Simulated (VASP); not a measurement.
A run of VASP 6.6.1:

File INCAR:

```
SYSTEM = B
PREC = Accurate ; ENCUT = 500
EDIFF = 1E-6 ; ISMEAR = -1
SIGMA = 0.05 ; LREAL = .FALSE.
LASPH = .TRUE. ; NELM = 200
ALGO = Normal ; ISIF = 2
LWAVE = .FALSE. ; LCHARG = .TRUE.
ISPIN = 2 ; MAGMOM = 0 0
LORBIT = 11 ; GGA = PE
LELF = .TRUE. ; LVHAR = .TRUE.
NBANDS = 14 ; GGA_COMPAT = .FALSE.
```

File KPOINTS:

```
Automatic mesh
0
G
  18 18 18
  0 0 0
```

Contents of POSCAR:

```
B
1.0
    0.0000000000      1.8403318314      1.8403318314
    1.8403318314      0.0000000000      1.8403318314
    1.8403318314      1.8403318314      0.0000000000
B
2
Direct
   -0.1250000000     -0.1250000000     -0.1250000000
    0.1250000000      0.1250000000      0.1250000000
```

Potentials or basis: VASP PAW PBE potentials, release 64 (B).

The run is started by

```bash
$ cat potpaw_PBE.64/B/POTCAR > POTCAR
$ mpirun -np 1 vasp_std > vasp.out
```

Hardware: 1 thread of Intel(R) Xeon(R) Processor (Emerald Rapids) (shared host).

Q: How long does it take, and how much memory?

A: Wall time 35 s on 1 thread of Intel(R) Xeon(R) Processor (Emerald Rapids), on a shared host, peak memory 0.16 GiB. Counts: scf iterations 11, k points 195.
